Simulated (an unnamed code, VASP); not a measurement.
BiTe: VASP beside the unnamed code

```
Bi Te
1.0
     0.00000    3.61238    3.61238
     3.61238    0.00000    3.61238
     3.61238    3.61238    0.00000
Bi Te
1 1
Cartesian
  0.0000 0.0000 0.0000
  1.8062 1.8062 1.8062
```

Alike in both runs: task single point; functional r2SCAN; k mesh 8 × 8 × 8; occupations gaussian, width 0.05 eV; no spin polarisation.

|  | VASP | unnamed code |
| --- | --- | --- |
| version | VASP 6.6.1 | unnamed code |
| potentials or method | VASP PAW PBE potentials, release 64 (Bi_d, Te) | scalar-relativistic, plane waves, PAW |
| plane-wave cutoff (eV) | 520 | 500 |
| valence electrons in the cell | 21 | 31 |

|  | VASP | unnamed code | unnamed code less VASP |
| --- | --- | --- | --- |
| gap on the k mesh at the Fermi level (eV) | none | none | - |
| pressure (GPa) | -0.4 | -0.4 | +0.02 |

VASP's potentials were made for PBE, not for r2SCAN. A gap of «none» marks a metal or a gap that the smearing closes. With one functional, cell and mesh, what is left measures potentials, basis and numerics. VASP's potentials hold 21 valence electrons a cell and the unnamed code's 31, so a difference there can come from the potentials and not from the codes.

Neither program's run includes spin-orbit coupling.

Time and hardware:

- unnamed code: 6.4 s of wall time on 2 threads of an Arm Neoverse V1, started by `dft run input.yaml --threads 2 --pin off --max-ram 2662MiB --backend cpu --events-out ev --progress --plain --runs-dir out`.

Each time is that of a single run on a shared host, so it is rough. A run may also have computed things that aren't shown. The unnamed code was a development build.
